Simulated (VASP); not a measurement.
# Pt (Fm-3m) in VASP: further runs

The runs below take Pt through relaxation of cell and atoms, single point, with PBE.

Everything below comes from runs of VASP 6.6.1. Logs are shortened: lines on timing, memory, paths and dates and some standing lists are left out, and cuts for length are marked.

### 1 The cell of the first run

The structure is cubic, space group Fm-3m (No. 225). The conventional cell has a = 3.943 Å, b = 3.943 Å, c = 3.943 Å, α = 90.00°, β = 90.00°, γ = 90.00°. Within 3.7 Å of Pt (site symmetry m-3m) lie 12 Pt at 2.79 Å.

### 2 Relaxation of cell and atoms, PBE

Input file INCAR:

```
  ALGO = Normal
  EDIFF = 1E-7
  EDIFFG = -0.005
  ENCUT = 500
  GGA = PE
  GGA_COMPAT = F
  IBRION = 2
  ISIF = 3
  ISMEAR = 1
  LASPH = T
  LCHARG = F
  LREAL = F
  LWAVE = F
  NELM = 120
  NELMIN = 4
  NSW = 80
  PREC = Accurate
  SIGMA = 0.1
```

Input file KPOINTS:

```
k-points
0
Gamma
  17 17 17
```

Input file POSCAR:

```
Pt
1.0
    0.0000000000      1.9715752000      1.9715752000
    1.9715752000      0.0000000000      1.9715752000
    1.9715752000      1.9715752000      0.0000000000
Pt
1
Direct
    0.0000000000      0.0000000000      0.0000000000
```

Potentials or basis: VASP PAW PBE potentials, release 64 (Pt).

On the command line:

```console
$ cat potpaw_PBE.64/Pt/POTCAR > POTCAR
$ mpirun -np 1 vasp_std > vasp.out
```

OUTCAR:

```text
EDIFF = 1E-7
   EDIFFG = -0.005
   ENCUT = 500
   GGA = PE
   IBRION = 2
   ISIF = 3
   ISMEAR = 1
   LASPH = T
   LREAL = F
   NELM = 120
   NELMIN = 4
   NSW = 80
   PREC = Accurate

 ion  position               nearest neighbor table
   1  0.000  0.000  0.000-

  LATTYP: Found a face centered cubic cell.
 ALAT       =     3.9431504000

  Lattice vectors:

 A1 = (   0.0000000000,   1.9715752000,   1.9715752000)
 A2 = (   1.9715752000,   0.0000000000,   1.9715752000)
 A3 = (   1.9715752000,   1.9715752000,   0.0000000000)

Analysis of symmetry for initial positions (statically):
=====================================================================
 Subroutine PRICEL returns:
 Original cell was already a primitive cell.

 Routine SETGRP: Setting up the symmetry group for a
 face centered cubic supercell.

 Subroutine GETGRP returns: Found 48 space group operations
 (whereof 48 operations were pure point group operations)
 out of a pool of 48 trial point group operations.

The static configuration has the point symmetry O_h .

Analysis of symmetry for dynamics (positions and initial velocities):
=====================================================================
 Subroutine PRICEL returns:
 Original cell was already a primitive cell.

 Routine SETGRP: Setting up the symmetry group for a
 face centered cubic supercell.

 Subroutine GETGRP returns: Found 48 space group operations
 (whereof 48 operations were pure point group operations)
 out of a pool of 48 trial point group operations.

The dynamic configuration has the point symmetry O_h .

 Subroutine INISYM returns: Found 48 space group operations
 (whereof 48 operations are pure point group operations),
 and found     1 'primitive' translations

----------------------------------------------------------------------------------------

                                     Primitive cell

  volume of cell :      15.3275

  direct lattice vectors                    reciprocal lattice vectors
     0.000000000  1.971575200  1.971575200    -0.253604326  0.253604326  0.253604326
     1.971575200  0.000000000  1.971575200     0.253604326 -0.253604326  0.253604326
     1.971575200  1.971575200  0.000000000     0.253604326  0.253604326 -0.253604326

  length of vectors
     2.788228387  2.788228387  2.788228387     0.439255578  0.439255578  0.439255578

  position of ions in fractional coordinates (direct lattice)
     0.000000000  0.000000000  0.000000000

  ion indices of the primitive-cell ions
   primitive index   ion index
                 1           1

----------------------------------------------------------------------------------------

 KPOINTS: k-points

[... 81 lines left out ...]
   EFERMI =   0.00;   METHOD = LEGACY
   ISMEAR =     1;   SIGMA  =   0.10  broadening in eV -4-tet -1-fermi 0-gaus
   EFERMI_NEDOS =   21; number of points for ismear=-14 and -15
   IALGO  =     38    algorithm
   IMIX   =      4    mixing-type and parameters
     AMIX     =   0.40;   BMIX     =  1.00
     AMIX_MAG =   1.60;   BMIX_MAG =  1.00
  volume/ion in A,a.u.               =      15.33       103.43
  Fermi-wavevector in a.u.,A,eV,Ry     =   1.419879  2.683183 27.430131  2.016058
  Thomas-Fermi vector in A             =   2.540854
   LORBIT       =      0    0 simple, 1 ext, 2 COOP (PROOUT), +10 PAW based schemes
   GGA     = PE    functional components
   LHFCALC =     F    Hartree Fock is set to
   AEXX    =    0.0000 exact exchange contribution
   IVDW    =     0    specifies the selected vdW correction
   LEPSILON=     F    determine dielectric tensor
   LRPA    =     F    only Hartree local field effects (RPA)
 conjugate gradient relaxation of ions
 non-spin polarized calculation
 Methfessel and Paxton  Order N= 1 SIGMA  =   0.10
  energy-cutoff  :      500.00
  volume of cell :       15.33
 maximum number of plane-waves:       398
   NGX = 11   NGY = 11   NGZ = 11

--------------------------------------- Ionic step        1  -------------------------------------------

 number of electron      10.0000002 magnetization

 Free energy of the ion-electron system (eV)
  ---------------------------------------------------
  ext. energy  EPLUGINS =         0.00000000
  ---------------------------------------------------
  free energy    TOTEN  =        -6.09626648 eV

  energy without entropy =       -6.09486289  energy(sigma->0) =       -6.09579862

------------------------ aborting loop because EDIFF is reached ----------------------------------------

  FORCE on cell =-STRESS in cart. coord.  units (eV):
  Direction    XX          YY          ZZ          XY          YZ          ZX
  --------------------------------------------------------------------------------------
  -------------------------------------------------------------------------------------
  Total        0.4558603      0.4558603      0.4558603      0.0000000      0.0000000     -0.0000000
  in kB       47.6510373     47.6510373     47.6510373      0.0000000      0.0000000     -0.0000000
  external PRESSURE =      47.6510373 kB  Pullay stress =       0.0000000 kB
[... 22 lines left out ...]
--------------------------------------- Ionic step        2  -------------------------------------------

 number of electron       9.9999997 magnetization

 E-fermi :   9.7445     XC(G=0): -13.0051

 val. band max:        9.7407811917   @ k =   0.4706   0.4706   0.0000
 cond. band min:       9.7473490239   @ k =  -0.4706   0.0588   0.0000
 fundamental gap:      0.0065678322
 Fermi energy:         9.7445111421

 k-point     1 :       0.0000    0.0000    0.0000
  band No.  band energies     occupation
      1       0.4347      2.00000
      2       6.4484      2.00000
      3       6.4484      2.00000
      4       6.4484      2.00000
      5       8.3315      2.00000
      6       8.3315      2.00000
      7      24.5947      0.00000
      8      29.1055      0.00000
      9      29.1055      0.00000
[... 345 lines left out ...]
--------------------------------------- Ionic step        4  -------------------------------------------

 number of electron      10.0000002 magnetization

 Free energy of the ion-electron system (eV)
  ---------------------------------------------------
  ext. energy  EPLUGINS =         0.00000000
  ---------------------------------------------------
  free energy    TOTEN  =        -6.10033819 eV

  energy without entropy =       -6.09890099  energy(sigma->0) =       -6.09985912

 E-fermi :  10.6005     XC(G=0): -13.2850

 val. band max:       10.5958005041   @ k =  -0.4118   0.3529   0.1176
 cond. band min:      10.6011283807   @ k =   0.4706   0.4706   0.0000
 fundamental gap:      0.0053278766
 Fermi energy:        10.6004791058

 k-point     1 :       0.0000    0.0000    0.0000
  band No.  band energies     occupation
      1       0.7814      2.00000
      2       7.0355      2.00000
      3       7.0355      2.00000
      4       7.0355      2.00000
      5       9.0724      2.00000
      6       9.0724      2.00000
      7      25.3466      0.00000
      8      30.1204      0.00000
      9      30.1204      0.00000
[... 304 lines left out ...]
  FREE ENERGIE OF THE ION-ELECTRON SYSTEM (eV)
  ---------------------------------------------------
  free  energy   TOTEN  =        -6.1003381905 eV

  energy  without entropy=       -6.0989009870  energy(sigma->0) =       -6.09985912

 reached required accuracy - stopping structural energy minimisation
```

CONTCAR:

```text
Pt
   1.00000000000000
    -0.0000000000000000    1.9834935374572771    1.9834935374572771
     1.9834935374572771    0.0000000000000000    1.9834935374572771
     1.9834935374572771    1.9834935374572771    0.0000000000000000
  Pt
     1
Direct
     0.0000000000000000    0.0000000000000000    0.0000000000000000

  0.00000000E+00  0.00000000E+00  0.00000000E+00
```

It used 40 s of CPU time on 1 thread of Intel Xeon 8481C, on a shared host.

What came out:

| Quantity | Value |
| --- | --- |
| Free energy | -6.1003 eV |
| Relaxed volume | 15.61 Å³/atom |
| Relaxed cell | a = 2.805 Å, b = 2.805 Å, c = 2.805 Å, α = 60.00°, β = 60.00°, γ = 60.00° |
| Space group after relaxing (to 0.1 Å) | Fm-3m (No. 225) |
| Energy gained by relaxing | 4.1 meV/atom |
| Ionic steps | 4 |
| Pressure after relaxing | 0.0 GPa |
| Band gap on the k mesh | zero (bands 5 and 6 overlap by 2.05 eV) |

Step by step:
```
step  energy change (eV)  largest force (eV/Å)  pressure (GPa)  volume (Å³)
   1              0.0000                0.0000            4.77        15.33
   2              0.0215                0.0000          -10.32        16.36
   3             -0.0041                0.0000           -0.06        15.61
   4             -0.0041                0.0000            0.02        15.61
```

Final structure:
```
CELL_PARAMETERS angstrom
0.00000 1.98349 1.98349
1.98349 0.00000 1.98349
1.98349 1.98349 0.00000
ATOMIC_POSITIONS crystal
Pt 0.00000 0.00000 0.00000
```

Levels at points of the mesh, in eV from the Fermi level:
| k point | band 2 | band 3 | band 4 | band 5 | band 6 | band 7 | band 8 | band 9 |
| --- | --- | --- | --- | --- | --- | --- | --- | --- |
| (0.00, 0.00, 0.00) | -3.56 | -3.56 | -3.56 | -1.53 | -1.53 | 14.75 | 19.52 | 19.52 |

Caveat: spin-orbit coupling is left out, which moves the levels of the heavy elements.

### 3 Single point, PBE

This run uses another cell than the first one, of 15.64 Å³/atom.

Input file INCAR:

```
SYSTEM = Pt
  PREC = Accurate
  ENCUT = 500
  EDIFF = 1E-6
  ISMEAR = 1
  SIGMA = 0.1
  LREAL = .False.
  LASPH = .True.
  NELM = 120
  ALGO = Normal
  ISIF = 2
  LWAVE = .False.
  LCHARG = .True.
  GGA = PE
  LELF = .True.
  LVHAR = .True.
  NBANDS = 11
  GGA_COMPAT = .False.
```

Input file KPOINTS:

```
regular mesh
0
Gamma
  17 17 17
  0 0 0
```

Input file POSCAR:

```
Pt
1.0
    0.0000000000      1.9847733481      1.9847733481
    1.9847733481      0.0000000000      1.9847733481
    1.9847733481      1.9847733481      0.0000000000
Pt
1
Direct
    0.0000000000      0.0000000000      0.0000000000
```

Potentials or basis: VASP PAW PBE potentials, release 64 (Pt).

On the command line:

```console
$ cat potpaw_PBE.64/Pt/POTCAR > POTCAR
$ mpirun -np 1 vasp_std > vasp.out
```

Run time: 20 s. Hardware: 1 thread of Intel Xeon 8481C, shared host; peak memory 0.14 GiB.

It converged, with:

```
Free energy            : -6.1005 eV
Pressure               : -0.5 GPa
Band gap on the k mesh : zero (bands 5 and 6 overlap by 2.05 eV)
```

Levels at points of the mesh, in eV from the Fermi level:
| k point | band 2 | band 3 | band 4 | band 5 | band 6 | band 7 | band 8 | band 9 |
| --- | --- | --- | --- | --- | --- | --- | --- | --- |
| (0.00, 0.00, 0.00) | -3.55 | -3.55 | -3.55 | -1.52 | -1.52 | 14.75 | 19.51 | 19.51 |

Caveat: spin-orbit coupling is left out, which moves the levels of the heavy elements.
